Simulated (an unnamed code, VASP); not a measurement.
# Two plane-wave programs on AlIn3As4

The input INCAR:

```
PREC = Accurate ; ENCUT = 600
EDIFF = 1E-7 ; ISMEAR = 0
SIGMA = 0.1 ; LREAL = False
LASPH = True ; NELM = 80
ALGO = Normal ; ISIF = 3
LWAVE = False ; LCHARG = False
GGA = PE ; IBRION = 2
NSW = 90 ; EDIFFG = -0.04
```

The input KPOINTS:

```
regular mesh
0
Gamma
  4 4 4
```

The input POSCAR:

```
AlIn3As4
1.0
    5.7248272000      0.0000000000      0.0000000000
    0.0000000000      5.7248272000      0.0000000000
    0.0000000000      0.0000000000      5.7248272000
Al In As
1 3 4
Direct
    0.5000000000      0.5000000000      0.5000000000
    0.0000000000      0.0000000000      0.5000000000
    0.0000000000      0.5000000000      0.0000000000
    0.5000000000      0.0000000000      0.0000000000
    0.2500000000      0.2500000000      0.2500000000
    0.2500000000      0.7500000000      0.7500000000
    0.7500000000      0.2500000000      0.7500000000
    0.7500000000      0.7500000000      0.2500000000
```

Input for the unnamed code:

```yaml
crystal:
  lattice:
    - [5.7248272, 0.0, 0.0]
    - [0.0, 5.7248272, 0.0]
    - [0.0, 0.0, 5.7248272]
  atoms:
    - { symbol: Al, position: [0.5, 0.5, 0.5] }
    - { symbol: In, position: [0.0, 0.0, 0.5] }
    - { symbol: In, position: [0.0, 0.5, 0.0] }
    - { symbol: In, position: [0.5, 0.0, 0.0] }
    - { symbol: As, position: [0.25, 0.25, 0.25] }
    - { symbol: As, position: [0.25, 0.75, 0.75] }
    - { symbol: As, position: [0.75, 0.25, 0.75] }
    - { symbol: As, position: [0.75, 0.75, 0.25] }
basis:
  ecutwfc: 420
kpoints:
  mp_grid: { grid: [4, 4, 4] }
hamiltonian:
  xc: pbe
scf:
  occupations: { method: gaussian, width: 0.1 }
  lower_state_search: "off"
output:
  forces: true
  stress: true
  eigenvalues: true
relax:
  adjacent_minimum: "off"
  f_tol: 0.04
  max_steps: 70
  cell: { stress_tol: 0.4 }
```

Alike in both runs: task relaxation of cell and atoms; functional PBE; k mesh 4 × 4 × 4; occupations gaussian, width 0.1 eV; no spin polarisation.

|  | VASP | unnamed code |
| --- | --- | --- |
| version | VASP 6.6.1 | unnamed code |
| potentials or method | VASP PAW PBE potentials, release 64 (Al, In_d, As), cutoff 600 eV | scalar-relativistic, plane waves, PAW |
| valence electrons in the cell | 62 | 102 |

```csv
,VASP,unnamed code,unnamed code less VASP
"gap on the k mesh at the Fermi level, each at its own relaxed structure (eV)",none,none,-
relaxed volume (Å³/atom),27.86,27.88,+0.019
relaxed cell length with the largest relative difference (Å),6.063,6.064,+0.0014
```

A gap of «none» marks a metal or a gap that the smearing closes. VASP's potentials hold 62 valence electrons a cell and the unnamed code's 102, so a difference there can come from the potentials and not from the codes.

Noted on VASP's run: the volume moved by over 15 %.

Cost of the runs:

|  | unnamed code | VASP |
| --- | --- | --- |
| wall time | 46 s | not given |
| run on | 1 thread | 1 core |
| processor | Intel Xeon at 2.7 GHz | Intel Xeon Platinum 8375C (Ice Lake) |
| launch command | `dft run input.yaml --threads 1 --pin off --max-ram 2560MiB --backend cpu --events-out ev --progress --plain --runs-dir out` | `mpirun -np 1 vasp_std > vasp.out` |

Each time is that of a single run on a host shared with other jobs, which can slow it. The unnamed code's time covers its whole relaxation, of 5 steps. The unnamed code was a development build.
